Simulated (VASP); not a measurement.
Set up this calculation in VASP 6.6.1, as the native input.

```yaml
Task: relaxation of cell and atoms
Functional: PBE
Potentials_or_basis: VASP PAW PBE potentials, release 64 (Be, Zn, Te)
Cutoff: 600 eV
k_mesh: 4 × 4 × 4
Occupations: gaussian, width 0.2 eV
Spin: no spin polarisation
Dipole_correction: no
Further_INCAR_settings: ALGO = Normal; EDIFF = 1e-07; IBRION = 2; EDIFFG = -0.08; NSW = 36; ISIF = 3
```

The structure of Be4ZnTe lies in POSCAR:

```
Be4ZnTe
1.0
    0.0000000000      3.4366710300      3.4366710300
    3.4366710300      0.0000000000      3.4366710300
    3.4366710300      3.4366710300      0.0000000000
Be Zn Te
4 1 1
Direct
    0.8747400000      0.3750866700      0.3750866700
    0.3750866700      0.3750866700      0.3750866700
    0.3750866700      0.8747400000      0.3750866700
    0.3750866700      0.3750866700      0.8747400000
    0.0000000000      0.0000000000      0.0000000000
    0.7500000000      0.7500000000      0.7500000000
```

The cell was built from a structure type or drawn by symmetry, and may not be a known phase.

The input as run:

INCAR

```
PREC     = Accurate       # precision mode
ENCUT    = 600            # plane-wave cutoff, eV
EDIFF    = 1E-7           # SCF threshold, eV
ISMEAR   = 0              # smearing method
SIGMA    = 0.2            # smearing width, eV
LREAL    = False          # projectors in reciprocal space
LASPH    = True           # aspherical terms in the spheres
NELM     = 120            # most SCF steps
ALGO     = Normal         # electronic algorithm
ISIF     = 3              # what is computed and relaxed
LWAVE    = False          # write WAVECAR
LCHARG   = False          # write CHGCAR
GGA      = PE             # functional
IBRION   = 2              # ionic algorithm
NSW      = 36             # ionic steps
EDIFFG   = -0.08          # ionic threshold
GGA_COMPAT= False        
NELMIN   = 4
```

KPOINTS

```
regular mesh
0
Gamma
  4 4 4
```

Potentials or basis: VASP PAW PBE potentials, release 64 (Be, Zn, Te).

Launch:

```console
$ cat potpaw_PBE.64/Be/POTCAR potpaw_PBE.64/Zn/POTCAR potpaw_PBE.64/Te/POTCAR > POTCAR
$ mpirun -np 1 vasp_std > vasp.out
```

Results of the run:

```
Relaxed volume                        : 12.85 Å³/atom
Relaxed cell                          : a = 4.777 Å, b = 4.777 Å, c = 4.777 Å, α = 60.00°, β = 60.00°, γ = 60.00°
Space group after relaxing (to 0.1 Å) : F-43m (No. 216)
Energy gained by relaxing             : 12.5 meV/atom
Ionic steps                           : 6
Pressure after relaxing               : 0.0 GPa
Band gap on the k mesh                : zero (bands 13 and 14 overlap by 3.81 eV)
```

Caveat: the k points lie up to 0.40 Å⁻¹ apart in the final cell, too coarse for converged energies and pressures of a metal; spin-orbit coupling is left out, which moves the levels of the heavy elements.

It took 3 min on 1 thread of AMD EPYC 7R13, on a shared host, peak memory 0.21 GiB.
